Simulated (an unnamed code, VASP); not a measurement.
## Two plane-wave programs on ScF3

```
Sc F
1.0
     3.49716    0.00000    0.00000
    -1.74858    3.02863    0.00000
     0.00000    0.00000   27.83358
Sc F
1 3
Cartesian
  1.7486 1.0095 8.5000
  0.0000 0.0000 7.2464
  0.0000 0.0000 9.7536
  0.0000 2.0191 8.5000
```

Alike in both runs: functional PBE; k mesh 6 × 6 × 1; occupations gaussian, width 0.1 eV; no spin polarisation.

The unnamed code relaxed the structure, and its values are those at the end. VASP's run is a single point on that final structure, the one shown.

|  | VASP | unnamed code |
| --- | --- | --- |
| version | VASP 6.6.1 | unnamed code |
| potentials or method | VASP PAW PBE potentials, release 64 (Sc_sv, F) | scalar-relativistic, plane waves, PAW |
| plane-wave cutoff (eV) | 520 | 420 |
| valence electrons in the cell | 32 | 32 |

```tsv
	VASP	unnamed code	unnamed code less VASP
gap on the k mesh at the Fermi level (eV)	4.76	4.78	+0.020
least direct gap on the mesh (eV)	4.82	4.84	+0.020
rms of the force components (eV/Å)	0.010	0.000	-0.0103
```

The unnamed code's warnings: slab cell height set.

Run times:

- unnamed code: 67 s of wall time on 1 thread of an Arm Neoverse N1, started by `dft run input.yaml --threads 1 --pin off --max-ram 2560MiB --backend cpu --events-out ev --progress --plain --runs-dir out`.

Each time is that of a single run on a host shared with other jobs, which can slow it. The unnamed code's time covers its whole relaxation, of 7 steps. The unnamed code was a development build.
